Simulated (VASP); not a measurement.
# CsSi4Sb2 (C2/m) in VASP: single point with PBE

Aim: the single point of CsSi4Sb2 with PBE.

Everything below comes from runs of VASP 6.6.1. Logs are shortened: lines on timing, memory, paths and dates and some standing lists are left out, and cuts for length are marked.

## Step 1: The cell of the first run

The structure is monoclinic, space group C2/m (No. 12). Conventional cell: a = 7.623 Å, b = 9.385 Å, c = 6.437 Å, α = 90.00°, β = 120.58°, γ = 90.00°. Within 4.9 Å of Cs (site symmetry 2/m) lie 16 Si at 3.72 to 4.52 Å and 8 Sb at 3.90 to 4.31 Å. Si (site symmetry 1) has 2 Si at 2.34 to 2.39 Å and 2 Sb at 2.70 to 2.79 Å within 3.1 Å. Within 3.6 Å of Sb (site symmetry 2) lie 4 Si at 2.70 to 2.79 Å.

## Step 2: Single point, PBE

Contents of INCAR:

```
SYSTEM = CsSi4Sb2
PREC = Accurate
ENCUT = 500
EDIFF = 1E-6
ISMEAR = 0
SIGMA = 0.1
LREAL = .FALSE.
LASPH = .TRUE.
NELM = 120
ALGO = Normal
ISIF = 2
LWAVE = .FALSE.
LCHARG = .FALSE.
GGA = PE
NBANDS = 26
GGA_COMPAT = .FALSE.
```

Contents of KPOINTS:

```
Automatic mesh
0
G
  4 4 4
  0 0 0
```

Contents of POSCAR:

```
CsSi4Sb2
1.0
    3.8115406899     -4.6926677959      0.0000000000
    3.8115406899      4.6926677959      0.0000000000
   -3.2742199373      0.0000000000      5.5414831486
Cs Si Sb
1 4 2
Direct
    0.0000000000      0.0000000000      0.5000000000
    0.4835338471      0.7330648603      0.7148412873
    0.7330648603      0.4835338471      0.7148412873
    0.2669351397      0.5164661529      0.2851587127
    0.5164661529      0.2669351397      0.2851587127
    0.2356069026      0.7643930974      0.0000000000
    0.7643930974      0.2356069026      0.0000000000
```

Potentials or basis: VASP PAW PBE potentials, release 64 (Cs_sv, Si, Sb).

The run is started by

```
$ cat potpaw_PBE.64/Cs_sv/POTCAR potpaw_PBE.64/Si/POTCAR potpaw_PBE.64/Sb/POTCAR > POTCAR
$ mpirun -np 1 vasp_std > vasp.out
```

OUTCAR:

```text
SYSTEM = CsSi4Sb2
   PREC = Accurate
   ENCUT = 500
   EDIFF = 1E-6
   ISMEAR = 0
   LREAL = .FALSE.
   LASPH = .TRUE.
   NELM = 120
   ISIF = 2
   GGA = PE

 ion  position               nearest neighbor table
   1  0.000  0.000  0.500-
   2  0.484  0.733  0.715-   3 2.34   4 2.39   6 2.70   7 2.79
   3  0.733  0.484  0.715-   2 2.34   5 2.39   7 2.70   6 2.79
   4  0.267  0.516  0.285-   5 2.34   2 2.39   6 2.70   7 2.79
   5  0.516  0.267  0.285-   4 2.34   3 2.39   7 2.70   6 2.79
   6  0.236  0.764  0.000-   2 2.70   4 2.70   5 2.79   3 2.79
   7  0.764  0.236  0.000-   3 2.70   5 2.70   4 2.79   2 2.79

  LATTYP: Found a base centered monoclinic cell.
 ALAT       =     7.6230813798
 B/A-ratio  =     1.2311734749
 C/A-ratio  =     0.8443438013
 COS(beta)  =    -0.5086955907

  Lattice vectors:

 A1 = (   3.8115406899,  -4.6926677959,   0.0000000000)
 A2 = (   3.8115406899,   4.6926677959,   0.0000000000)
 A3 = (  -3.2742199373,   0.0000000000,   5.5414831486)

Analysis of symmetry for initial positions (statically):
=====================================================================
 Subroutine PRICEL returns:
 Original cell was already a primitive cell.

 Routine SETGRP: Setting up the symmetry group for a
 base centered monoclinic supercell.

 Subroutine GETGRP returns: Found  4 space group operations
 (whereof  4 operations were pure point group operations)
 out of a pool of  4 trial point group operations.

The static configuration has the point symmetry C_2h.

Analysis of symmetry for dynamics (positions and initial velocities):
=====================================================================
 Subroutine PRICEL returns:
 Original cell was already a primitive cell.

 Routine SETGRP: Setting up the symmetry group for a
 base centered monoclinic supercell.

 Subroutine GETGRP returns: Found  4 space group operations
 (whereof  4 operations were pure point group operations)
 out of a pool of  4 trial point group operations.

The dynamic configuration has the point symmetry C_2h.

 Subroutine INISYM returns: Found  4 space group operations
 (whereof  4 operations are pure point group operations),
 and found     1 'primitive' translations

----------------------------------------------------------------------------------------

                                     Primitive cell

  volume of cell :     198.2332

  direct lattice vectors                    reciprocal lattice vectors
     3.811540690 -4.692667796  0.000000000     0.131180549 -0.106549200  0.077508847
     3.811540690  4.692667796  0.000000000     0.131180549  0.106549200  0.077508847
    -3.274219937  0.000000000  5.541483149     0.000000000  0.000000000  0.180457104

  length of vectors
     6.045574702  6.045574702  6.436501510     0.185926571  0.185926571  0.180457104

  position of ions in fractional coordinates (direct lattice)
     0.000000000  0.000000000  0.500000000
     0.483533847  0.733064860  0.714841287
     0.733064860  0.483533847  0.714841287
     0.266935140  0.516466153  0.285158713
     0.516466153  0.266935140  0.285158713
     0.235606903  0.764393097  0.000000000
     0.764393097  0.235606903  0.000000000

  ion indices of the primitive-cell ions
   primitive index   ion index
                 1           1
                 2           2
                 3           3
                 4           4
                 5           5
                 6           6
                 7           7

----------------------------------------------------------------------------------------

 KPOINTS: Automatic mesh

Automatic generation of k-mesh.
 Grid dimensions read from file:
 generate k-points for:    4    4    4

 Generating k-lattice:

  Cartesian coordinates                     Fractional coordinates (reciprocal lattice)
     0.032795137 -0.026637300  0.019377212     0.250000000  0.000000000  0.000000000
     0.032795137  0.026637300  0.019377212     0.000000000  0.250000000  0.000000000
     0.000000000  0.000000000  0.045114276     0.000000000  0.000000000  0.250000000

  Length of vectors
     0.046481643  0.046481643  0.045114276

  Shift w.r.t. Gamma in fractional coordinates (k-lattice)
     0.000000000  0.000000000  0.000000000

 Subroutine IBZKPT returns following result:
 ===========================================

 Found     24 irreducible k-points:

 Following reciprocal coordinates:
            Coordinates               Weight
  0.000000  0.000000  0.000000      1.000000
  0.250000 -0.000000  0.000000      4.000000
  0.500000 -0.000000  0.000000      2.000000
  0.250000  0.250000  0.000000      2.000000
  0.500000  0.250000  0.000000      4.000000
 -0.250000  0.250000  0.000000      2.000000
[... 16 lines left out ...]
 -0.250000  0.250000  0.500000      2.000000
  0.500000  0.500000  0.500000      1.000000
   k-points           NKPTS =     24   k-points in BZ     NKDIM =     24   number of bands    NBANDS=     26
   number of dos      NEDOS =    301   number of ions     NIONS =      7
   total plane-waves  NPLWV = 110592
   dimension x,y,z NGX =    48 NGY =   48 NGZ =   48
   dimension x,y,z NGXF=    96 NGYF=   96 NGZF=   96
   ions per type =               1   4   2
   NGX,Y,Z   is equivalent  to a cutoff of  13.20, 13.20, 12.40 a.u.
   NGXF,Y,Z  is equivalent  to a cutoff of  26.40, 26.40, 24.80 a.u.
 SYSTEM =  CsSi4Sb2
   PREC   = accura    normal or accurate (medium, high low for compatibility)
   ISTART =      0    job   : 0-new  1-cont  2-samecut
   ICHARG =      2    charge: 1-file 2-atom 10-const
   ISPIN  =      1    spin polarized calculation?
   LNONCOLLINEAR =      F non collinear calculations
   LSORBIT =      F    spin-orbit coupling
   LASPH  =      T    aspherical Exc in radial PAW
   ENCUT  =  500.0 eV  36.75 Ry    6.06 a.u.  11.02 11.02 11.74*2*pi/ulx,y,z
   NELM   =    120;   NELMIN=  2; NELMDL= -5     # of ELM steps
   EDIFF  = 0.1E-05   stopping-criterion for ELM
   LREAL  =      F    real-space projection
   EDIFFG = 0.1E-04   stopping-criterion for IOM
   NSW    =      0    number of steps for IOM
   IBRION =     -1    ionic relax: 0-MD 1-quasi-New 2-CG
   NFREE  =      0    steps in history (QN), initial steepest desc. (CG)
   ISIF   =      2    stress and relaxation
   ISYM   =      2    0-nonsym 1-usesym 2-fastsym
   POTIM  = 0.5000    time-step for ionic-motion
   TEBEG  =    0.0;   TEEND  =   0.0 temperature during run
   PSTRESS=    0.0 pullay stress
   NELECT =      35.0000    total number of electrons
   NUPDOWN=      -1.0000    fix difference up-down
   EMIN   =  10.00;   EMAX   =-10.00  energy-range for DOS
   EFERMI =   0.00;   METHOD = LEGACY
   ISMEAR =     0;   SIGMA  =   0.10  broadening in eV -4-tet -1-fermi 0-gaus
   EFERMI_NEDOS =   21; number of points for ismear=-14 and -15
   IALGO  =     38    algorithm
   IMIX   =      4    mixing-type and parameters
     AMIX     =   0.40;   BMIX     =  1.00
     AMIX_MAG =   1.60;   BMIX_MAG =  1.00
  volume/ion in A,a.u.               =      28.32       191.11
  Fermi-wavevector in a.u.,A,eV,Ry     =   0.918414  1.735552 11.476312  0.843485
  Thomas-Fermi vector in A             =   2.043493
   LORBIT       =      0    0 simple, 1 ext, 2 COOP (PROOUT), +10 PAW based schemes
   GGA     = PE    functional components
   LHFCALC =     F    Hartree Fock is set to
   AEXX    =    0.0000 exact exchange contribution
   IVDW    =     0    specifies the selected vdW correction
   LEPSILON=     F    determine dielectric tensor
   LRPA    =     F    only Hartree local field effects (RPA)
 non-spin polarized calculation
 Gauss-broadening in eV      SIGMA  =   0.10
  energy-cutoff  :      500.00
  volume of cell :      198.23
 maximum number of plane-waves:      5048
 NGX is ok and might be reduce to    48

 number of electron      34.9999998 magnetization

 Free energy of the ion-electron system (eV)
  ---------------------------------------------------
  ext. energy  EPLUGINS =         0.00000000
  ---------------------------------------------------
  free energy    TOTEN  =       -29.79546845 eV

  energy without entropy =      -29.78188561  energy(sigma->0) =      -29.78867703

 E-fermi :   5.3241     XC(G=0):  -8.9267

 val. band max:        5.2596808480   @ k =   0.2500   0.2500   0.0000
 cond. band min:       5.3390957523   @ k =   0.2500   0.2500   0.2500
 fundamental gap:      0.0794149043
 Fermi energy:         5.3240756296

 k-point     1 :       0.0000    0.0000    0.0000
  band No.  band energies     occupation
      1     -17.0861      2.00000
      2      -6.7158      2.00000
      3      -4.3063      2.00000
      4      -4.0890      2.00000
      5      -3.9600      2.00000
      6      -3.8294      2.00000
[... 18 lines left out ...]
     25       9.1428      0.00000
     26       9.3958      0.00000

 k-point     2 :       0.2500   -0.0000    0.0000
  band No.  band energies     occupation
      1     -17.0853      2.00000
      2      -6.5197      2.00000
      3      -4.7851      2.00000
      4      -4.2052      2.00000
      5      -4.0189      2.00000
      6      -3.8550      2.00000
[... 18 lines left out ...]
     25       8.6486      0.00000
     26       9.0373      0.00000

 k-point     3 :       0.5000   -0.0000    0.0000
  band No.  band energies     occupation
      1     -17.0845      2.00000
      2      -6.1355      2.00000
      3      -5.4846      2.00000
      4      -4.3328      2.00000
      5      -4.0545      2.00000
      6      -3.7772      2.00000
[... 572 lines left out ...]
 k-point    23 :      -0.2500    0.2500    0.5000
  band No.  band energies     occupation
      1     -17.0839      2.00000
      2      -5.9997      2.00000
      3      -5.4461      2.00000
      4      -4.5104      2.00000
      5      -3.9911      2.00000
      6      -3.8939      2.00000
[... 18 lines left out ...]
     25       8.5324      0.00000
     26       9.1481      0.00000

 k-point    24 :       0.5000    0.5000    0.5000
  band No.  band energies     occupation
      1     -17.0830      2.00000
      2      -5.6447      2.00000
      3      -5.3612      2.00000
      4      -4.7394      2.00000
      5      -4.4282      2.00000
      6      -4.0538      2.00000
[... 18 lines left out ...]
     25       8.2637      0.00000
     26       8.7429      0.00000

------------------------ aborting loop because EDIFF is reached ----------------------------------------

  FORCE on cell =-STRESS in cart. coord.  units (eV):
  Direction    XX          YY          ZZ          XY          YZ          ZX
  --------------------------------------------------------------------------------------
  -------------------------------------------------------------------------------------
  Total        0.0781482      0.0953257      0.0192085      0.0000000      0.0000000     -0.0492251
  in kB        0.6316161      0.7704494      0.1552484      0.0000000      0.0000000     -0.3978513
  external PRESSURE =       0.5191047 kB  Pullay stress =       0.0000000 kB

 VOLUME and BASIS-vectors are now :
 -----------------------------------------------------------------------------
  energy-cutoff  :      500.00
  volume of cell :      198.23
      direct lattice vectors                 reciprocal lattice vectors
     3.811540690 -4.692667796  0.000000000     0.131180549 -0.106549200  0.077508847
     3.811540690  4.692667796  0.000000000     0.131180549  0.106549200  0.077508847
    -3.274219937  0.000000000  5.541483149     0.000000000  0.000000000  0.180457104

 POSITION                                       TOTAL-FORCE (eV/Angst)
 -----------------------------------------------------------------------------------
     -1.63711      0.00000      2.77074         0.000000     -0.000000      0.000000
      2.29657      1.17097      3.96128         0.006374      0.002858     -0.009741
      2.29657     -1.17097      3.96128         0.006374     -0.002858     -0.009741
      2.05229      1.17097      1.58020        -0.006374      0.002858      0.009741
      2.05229     -1.17097      1.58020        -0.006374     -0.002858      0.009741
      3.81154      2.48142      0.00000        -0.000000      0.022999      0.000000
      3.81154     -2.48142      0.00000         0.000000     -0.022999     -0.000000
 -----------------------------------------------------------------------------------
    total drift:                               -0.000000     -0.000000      0.000000

  FREE ENERGIE OF THE ION-ELECTRON SYSTEM (eV)
  ---------------------------------------------------
  free  energy   TOTEN  =       -29.7954684471 eV

  energy  without entropy=      -29.7818856051  energy(sigma->0) =      -29.78867703
```

Wall time 2 min (1 thread of Intel Xeon 8481C, shared host); peak memory 0.39 GiB.

Results:

| Quantity | Value |
| --- | --- |
| Free energy | -29.7955 eV |
| Pressure | 0.1 GPa |
| Largest force | 0.023 eV/Å |
| Band gap on the k mesh | zero (an odd number of electrons rules out a gap without spin polarisation) |

Forces in eV/Å, atoms in the order of the input:
```
Cs   0.000  0.000  0.000
Si   0.006  0.003 -0.010
Si   0.006 -0.003 -0.010
Si  -0.006  0.003  0.010
Si  -0.006 -0.003  0.010
Sb   0.000  0.023  0.000
Sb   0.000 -0.023  0.000
```

Caveat: spin-orbit coupling is left out, which moves the levels of the heavy elements; an odd number of electrons without spin polarisation forces a metal; a magnetic or distorted state may lie lower.

The gap in the log of VASP goes by the Fermi energy; the results here count the filled bands.